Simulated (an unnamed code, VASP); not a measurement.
**Mg2NCl in VASP and in the unnamed code**

INCAR

```
PREC = Accurate ; ENCUT = 520
EDIFF = 1E-7 ; ISMEAR = 0
SIGMA = 0.1 ; LREAL = False
LASPH = True ; NELM = 80
ALGO = Normal ; ISIF = 2
LWAVE = False ; LCHARG = True
GGA = PS ; LELF = True
LVHAR = True ; NBANDS = 16
```

The input KPOINTS:

```
regular mesh
0
Gamma
  6 6 6
```

File POSCAR:

```
Mg2NCl
1.0
    1.6606666161      0.9587863178      6.0029770000
   -1.6606666161      0.9587863178      6.0029770000
    0.0000000000     -1.9175726357      6.0029770000
Mg N Cl
2 1 1
Direct
    0.2228150000      0.2228150000      0.2228150000
    0.7771850000      0.7771850000      0.7771850000
    0.5000000000      0.5000000000      0.5000000000
    0.0000000000      0.0000000000      0.0000000000
```

Input for the unnamed code:

```yaml
crystal:
  lattice:
    - [1.6606666161, 0.9587863178, 6.002977]
    - [-1.6606666161, 0.9587863178, 6.002977]
    - [0.0, -1.9175726357, 6.002977]
  atoms:
    - { symbol: Mg, position: [0.222815, 0.222815, 0.222815] }
    - { symbol: Mg, position: [0.777185, 0.777185, 0.777185] }
    - { symbol: "N", position: [0.5, 0.5, 0.5] }
    - { symbol: Cl, position: [0.0, 0.0, 0.0] }
basis:
  ecutwfc: 420
kpoints:
  mp_grid: { grid: [6, 6, 6] }
hamiltonian:
  xc: pbesol
scf:
  occupations: { method: gaussian, width: 0.1 }
  lower_state_search: "off"
output:
  forces: true
  stress: true
  eigenvalues: true
```

Alike in both runs: task single point; functional PBEsol; k mesh 6 × 6 × 6; occupations gaussian, width 0.1 eV; no spin polarisation.

```csv
,VASP,unnamed code
version,VASP 6.6.1,unnamed code
potentials or method,"VASP PAW PBE potentials, release 64 (Mg, N, Cl)","scalar-relativistic, plane waves, PAW"
plane-wave cutoff (eV),520,420
valence electrons in the cell,16,32
```

|  | VASP | unnamed code | unnamed code less VASP |
| --- | --- | --- | --- |
| gap on the k mesh at the Fermi level (eV) | 2.15 | 2.17 | +0.027 |
| least direct gap on the mesh (eV) | 2.15 | 2.17 | +0.027 |
| pressure (GPa) | -2.9 | -2.7 | +0.24 |
| traceless stress, the component that is largest in VASP (GPa) | 0.23 | 0.30 | +0.068 |
| rms of the force components (eV/Å) | 0.028 | 0.010 | -0.0186 |

VASP's potentials were made for PBE, not for PBEsol. Atom by atom the forces differ by 0.019 eV/Å (rms over components). With one functional, cell and mesh, what is left measures potentials, basis and numerics. VASP's potentials hold 16 valence electrons a cell and the unnamed code's 32, so a difference there can come from the potentials and not from the codes.

Time and hardware:

|  | VASP | unnamed code |
| --- | --- | --- |
| wall time | not given | 2.2 s |
| run on | 1 core | 1 thread |
| processor | virtual AMD Turin | Arm Neoverse V1 |
| launch command | `mpirun -np 1 vasp_std > vasp.out` | `dft run input.yaml --threads 1 --pin off --max-ram 2560MiB --backend cpu --events-out ev --progress --plain --runs-dir out` |

Each time is that of a single run on a host shared with other jobs, which can slow it. A run may also have computed things that aren't shown. The unnamed code was a development build.
